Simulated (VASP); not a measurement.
# W (I4/mmm) in VASP: single point with PBEsol

Aim: the single point of W with PBEsol.

Program: VASP 6.6.1. These are calculated values, not measurements. Logs are shortened: lines on timing, memory, paths and dates and some standing lists are left out, and cuts for length are marked.

## Step 1: The cell of the first run

It takes space group I4/mmm (No. 139, tetragonal). Conventional cell: a = 2.590 Å, b = 2.590 Å, c = 4.762 Å, α = 90.00°, β = 90.00°, γ = 90.00°. W (site symmetry 4/mmm) has 12 W at 2.59 to 3.00 Å within 3.4 Å.

## Step 2: Single point, PBEsol

File INCAR:

```
PREC = Accurate
ENCUT = 520
EDIFF = 1E-6
ISMEAR = 0
SIGMA = 0.15
LREAL = F
LASPH = T
NELM = 100
ALGO = Fast
ISIF = 2
LWAVE = F
LCHARG = F
GGA = PS
NBANDS = 13
```

File KPOINTS:

```
regular mesh
0
Gamma
  28 28 28
```

File POSCAR:

```
W
1.0
    0.0000000000      1.8316005150      2.3810806695
    1.8316005150      0.0000000000      2.3810806695
    1.8316005150      1.8316005150      0.0000000000
W
1
Direct
    0.0000000000      0.0000000000      0.0000000000
```

Potentials or basis: VASP PAW PBE potentials, release 64 (W_sv).

Run with:

```console
$ cat potpaw_PBE.64/W_sv/POTCAR > POTCAR
$ mpirun -np 1 vasp_std > vasp.out
```

OUTCAR:

```text
PREC = Accurate
   ENCUT = 520
   EDIFF = 1E-6
   ISMEAR = 0
   LREAL = F
   LASPH = T
   NELM = 100
   ISIF = 2
   GGA = PS

 ion  position               nearest neighbor table
   1  0.000  0.000  0.000-

  LATTYP: Found a body centered tetragonal cell.
 ALAT       =     2.5902742892
 C/A-ratio  =     1.8384776311

  Lattice vectors:

 A1 = (  -1.8316005150,   0.0000000000,   2.3810806695)
 A2 = (   1.8316005150,   0.0000000000,   2.3810806695)
 A3 = (   0.0000000000,   1.8316005150,  -2.3810806695)

Analysis of symmetry for initial positions (statically):
=====================================================================
 Subroutine PRICEL returns:
 Original cell was already a primitive cell.

 Routine SETGRP: Setting up the symmetry group for a
 body centered tetragonal supercell.

 Subroutine GETGRP returns: Found 16 space group operations
 (whereof 16 operations were pure point group operations)
 out of a pool of 16 trial point group operations.

The static configuration has the point symmetry D_4h.

Analysis of symmetry for dynamics (positions and initial velocities):
=====================================================================
 Subroutine PRICEL returns:
 Original cell was already a primitive cell.

 Routine SETGRP: Setting up the symmetry group for a
 body centered tetragonal supercell.

 Subroutine GETGRP returns: Found 16 space group operations
 (whereof 16 operations were pure point group operations)
 out of a pool of 16 trial point group operations.

The dynamic configuration has the point symmetry D_4h.

 Subroutine INISYM returns: Found 16 space group operations
 (whereof 16 operations are pure point group operations),
 and found     1 'primitive' translations

----------------------------------------------------------------------------------------

                                     Primitive cell

  volume of cell :      15.9759

  direct lattice vectors                    reciprocal lattice vectors
     0.000000000  1.831600515  2.381080670    -0.272985291  0.272985291  0.209988686
     1.831600515  0.000000000  2.381080670     0.272985291 -0.272985291  0.209988686
     1.831600515  1.831600515  0.000000000     0.272985291  0.272985291 -0.209988686

  length of vectors
     3.004048202  3.004048202  2.590274289     0.439473761  0.439473761  0.439473761

  position of ions in fractional coordinates (direct lattice)
     0.000000000  0.000000000  0.000000000

  ion indices of the primitive-cell ions
   primitive index   ion index
                 1           1

----------------------------------------------------------------------------------------

 KPOINTS: regular mesh

Automatic generation of k-mesh.
 Grid dimensions read from file:
 generate k-points for:   28   28   28

 Generating k-lattice:

  Cartesian coordinates                     Fractional coordinates (reciprocal lattice)
    -0.009749475  0.009749475  0.007499596     0.035714286 -0.000000000  0.000000000
     0.009749475 -0.009749475  0.007499596    -0.000000000  0.035714286  0.000000000
     0.009749475  0.009749475 -0.007499596     0.000000000  0.000000000  0.035714286

  Length of vectors
     0.015695491  0.015695491  0.015695491

  Shift w.r.t. Gamma in fractional coordinates (k-lattice)
     0.000000000  0.000000000  0.000000000

 Subroutine IBZKPT returns following result:
 ===========================================

 Found   1639 irreducible k-points:

 Following reciprocal coordinates:
            Coordinates               Weight
  0.000000  0.000000  0.000000      1.000000
  0.035714 -0.000000  0.000000      8.000000
  0.071429 -0.000000  0.000000      8.000000
  0.107143 -0.000000  0.000000      8.000000
  0.142857  0.000000  0.000000      8.000000
  0.178571  0.000000  0.000000      8.000000
[... 16 lines left out ...]
  0.285714  0.035714  0.000000      8.000000
  0.321429  0.035714  0.000000      8.000000
 [... further k-points ...]
   k-points           NKPTS =   1639   k-points in BZ     NKDIM =   1639   number of bands    NBANDS=     13
   number of dos      NEDOS =    301   number of ions     NIONS =      1
   total plane-waves  NPLWV =  11520
   dimension x,y,z NGX =    24 NGY =   24 NGZ =   20
   dimension x,y,z NGXF=    48 NGYF=   48 NGZF=   40
   ions per type =               1
   NGX,Y,Z   is equivalent  to a cutoff of  13.28, 13.28, 12.84 a.u.
   NGXF,Y,Z  is equivalent  to a cutoff of  26.56, 26.56, 25.67 a.u.
 SYSTEM =  unknown system
   PREC   = accura    normal or accurate (medium, high low for compatibility)
   ISTART =      0    job   : 0-new  1-cont  2-samecut
   ICHARG =      2    charge: 1-file 2-atom 10-const
   ISPIN  =      1    spin polarized calculation?
   LNONCOLLINEAR =      F non collinear calculations
   LSORBIT =      F    spin-orbit coupling
   LASPH  =      T    aspherical Exc in radial PAW
   ENCUT  =  520.0 eV  38.22 Ry    6.18 a.u.   5.59  5.59  4.82*2*pi/ulx,y,z
   NELM   =    100;   NELMIN=  2; NELMDL= -5     # of ELM steps
   EDIFF  = 0.1E-05   stopping-criterion for ELM
   LREAL  =      F    real-space projection
   EDIFFG = 0.1E-04   stopping-criterion for IOM
   NSW    =      0    number of steps for IOM
   IBRION =     -1    ionic relax: 0-MD 1-quasi-New 2-CG
   NFREE  =      0    steps in history (QN), initial steepest desc. (CG)
   ISIF   =      2    stress and relaxation
   ISYM   =      2    0-nonsym 1-usesym 2-fastsym
   POTIM  = 0.5000    time-step for ionic-motion
   TEBEG  =    0.0;   TEEND  =   0.0 temperature during run
   PSTRESS=    0.0 pullay stress
   NELECT =      14.0000    total number of electrons
   NUPDOWN=      -1.0000    fix difference up-down
   EMIN   =  10.00;   EMAX   =-10.00  energy-range for DOS
   EFERMI =   0.00;   METHOD = LEGACY
   ISMEAR =     0;   SIGMA  =   0.15  broadening in eV -4-tet -1-fermi 0-gaus
   EFERMI_NEDOS =   21; number of points for ismear=-14 and -15
   IALGO  =     68    algorithm
   IMIX   =      4    mixing-type and parameters
     AMIX     =   0.40;   BMIX     =  1.00
     AMIX_MAG =   1.60;   BMIX_MAG =  1.00
  volume/ion in A,a.u.               =      15.98       107.81
  Fermi-wavevector in a.u.,A,eV,Ry     =   1.566615  2.960473 33.392545  2.454283
  Thomas-Fermi vector in A             =   2.668917
   LORBIT       =      0    0 simple, 1 ext, 2 COOP (PROOUT), +10 PAW based schemes
   GGA     = PS    functional components
   LHFCALC =     F    Hartree Fock is set to
   AEXX    =    0.0000 exact exchange contribution
   IVDW    =     0    specifies the selected vdW correction
   LEPSILON=     F    determine dielectric tensor
   LRPA    =     F    only Hartree local field effects (RPA)
 non-spin polarized calculation
 RMM-DIIS sequential band-by-band and
 Gauss-broadening in eV      SIGMA  =   0.15
  energy-cutoff  :      520.00
  volume of cell :       15.98
 maximum number of plane-waves:       445
   NGX = 11   NGY = 11   NGZ =  9

 number of electron      13.9999998 magnetization

 Free energy of the ion-electron system (eV)
  ---------------------------------------------------
  ext. energy  EPLUGINS =         0.00000000
  ---------------------------------------------------
  free energy    TOTEN  =       -13.35223723 eV

  energy without entropy =      -13.34618750  energy(sigma->0) =      -13.34921237

 E-fermi :  11.2040     XC(G=0): -13.6884

 val. band max:       11.1979134892   @ k =   0.1786   0.0000   0.1786
 cond. band min:      11.2044647474   @ k =   0.3929   0.0000   0.1429
 fundamental gap:      0.0065512581
 Fermi energy:        11.2039641649

 k-point     1 :       0.0000    0.0000    0.0000
  band No.  band energies     occupation
      1     -62.9706      2.00000
      2     -26.7842      2.00000
      3     -26.3510      2.00000
      4     -26.3510      2.00000
      5       1.5930      2.00000
      6       7.8254      2.00000
      7       9.9505      2.00000
      8      11.8859      0.00000
      9      11.8859      0.00000
     10      15.8941      0.00000
     11      24.5570      0.00000
     12      24.5724      0.00000
     13      31.8840      0.00000

 k-point     2 :       0.0357   -0.0000    0.0000
  band No.  band energies     occupation
      1     -62.9687      2.00000
      2     -26.7877      2.00000
      3     -26.3722      2.00000
      4     -26.3504      2.00000
      5       1.6534      2.00000
      6       7.8588      2.00000
      7       9.9631      2.00000
      8      11.8078      0.00000
      9      11.9116      0.00000
     10      15.8315      0.00000
     11      24.6117      0.00000
     12      24.7392      0.00000
     13      31.4644      0.00000

 k-point     3 :       0.0714   -0.0000    0.0000
  band No.  band energies     occupation
      1     -62.9631      2.00000
      2     -26.7985      2.00000
      3     -26.4337      2.00000
      4     -26.3484      2.00000
      5       1.8315      2.00000
      6       7.9543      2.00000
      7       9.9958      2.00000
      8      11.6016      0.00018
      9      11.9870      0.00000
     10      15.6528      0.00000
     11      24.7524      0.00000
     12      25.2350      0.00000
     13      30.5864      0.00000

 k-point     4 :       0.1071   -0.0000    0.0000
  band No.  band energies     occupation
      1     -62.9540      2.00000
      2     -26.8180      2.00000
      3     -26.5297      2.00000
      4     -26.3453      2.00000
      5       2.1179      2.00000
      6       8.0986      2.00000
      7      10.0195      2.00000
      8      11.3562      0.15129
      9      12.1074      0.00000
     10      15.3830      0.00000
     11      24.9620      0.00000
     12      25.9931      0.00000
     13      29.6422      0.00000

 k-point     5 :       0.1429    0.0000    0.0000
  band No.  band energies     occupation
      1     -62.9419      2.00000
      2     -26.8525      2.00000
      3     -26.6467      2.00000
      4     -26.3411      2.00000
      5       2.4967      2.00000
      6       8.2718      2.00000
      7       9.9471      2.00000
      8      11.2351      0.76932
      9      12.2630      0.00000
     10      15.0579      0.00000
     11      25.1880      0.00000
     12      26.8946      0.00000
     13      28.8368      0.00000
[... 257 lines left out ...]
 k-point    22 :       0.2500    0.0357    0.0000
  band No.  band energies     occupation
      1     -62.9067      2.00000
      2     -27.1123      2.00000
      3     -26.8260      2.00000
      4     -26.3406      2.00000
      5       3.6923      2.00000
      6       8.5085      2.00000
      7       9.1846      2.00000
      8      12.1402      0.00000
      9      12.6938      0.00000
     10      14.6082      0.00000
     11      25.1480      0.00000
     12      27.2149      0.00000
     13      30.2325      0.00000

 k-point    23 :       0.2857    0.0357    0.0000
  band No.  band energies     occupation
      1     -62.8896      2.00000
      2     -27.2657      2.00000
      3     -26.8740      2.00000
      4     -26.3346      2.00000
      5       4.1502      2.00000
      6       8.5446      2.00000
      7       9.1661      2.00000
      8      12.6583      0.00000
      9      12.7051      0.00000
     10      14.5143      0.00000
     11      24.6780      0.00000
     12      26.4899      0.00000
     13      31.1571      0.00000

 k-point    24 :       0.3214    0.0357    0.0000
  band No.  band energies     occupation
      1     -62.8727      2.00000
      2     -27.4265      2.00000
      3     -26.9080      2.00000
      4     -26.3282      2.00000
      5       4.5298      2.00000
      6       8.4098      2.00000
      7       9.4505      2.00000
      8      12.5931      0.00000
      9      13.2827      0.00000
     10      14.5757      0.00000
     11      24.1315      0.00000
     12      25.5173      0.00000
     13      31.8532      0.00000

 [... further k-points ...]

------------------------ aborting loop because EDIFF is reached ----------------------------------------

  FORCE on cell =-STRESS in cart. coord.  units (eV):
  Direction    XX          YY          ZZ          XY          YZ          ZX
  --------------------------------------------------------------------------------------
  -------------------------------------------------------------------------------------
  Total        1.2639684      1.2639684     -1.2475833      0.0000000      0.0000000      0.0000000
  in kB      126.7596914    126.7596914   -125.1164754      0.0000000      0.0000000      0.0000000
  external PRESSURE =      42.8009691 kB  Pullay stress =       0.0000000 kB

 VOLUME and BASIS-vectors are now :
 -----------------------------------------------------------------------------
  energy-cutoff  :      520.00
  volume of cell :       15.98
      direct lattice vectors                 reciprocal lattice vectors
     0.000000000  1.831600515  2.381080670    -0.272985291  0.272985291  0.209988686
     1.831600515  0.000000000  2.381080670     0.272985291 -0.272985291  0.209988686
     1.831600515  1.831600515  0.000000000     0.272985291  0.272985291 -0.209988686

 POSITION                                       TOTAL-FORCE (eV/Angst)
 -----------------------------------------------------------------------------------
      0.00000      0.00000      0.00000         0.000000      0.000000      0.000000
 -----------------------------------------------------------------------------------
    total drift:                               -0.000000     -0.000000     -0.000000

  FREE ENERGIE OF THE ION-ELECTRON SYSTEM (eV)
  ---------------------------------------------------
  free  energy   TOTEN  =       -13.3522372269 eV

  energy  without entropy=      -13.3461875045  energy(sigma->0) =      -13.34921237
```

Run time: 2.4 min. Hardware: 1 thread of AMD EPYC 9R45 (Zen 5), shared host; peak memory 0.38 GiB.

What came out:

* Free energy: -13.3522 eV
* Pressure: 4.3 GPa
* Band gap on the k mesh: zero (bands 7 and 8 overlap by 3.34 eV)

Caveat: the stress differs along the axes, from -13 to 13 GPa; the PAW data sets were made with another functional, which shifts forces and pressure a little; spin-orbit coupling is left out, which moves the levels of the heavy elements.
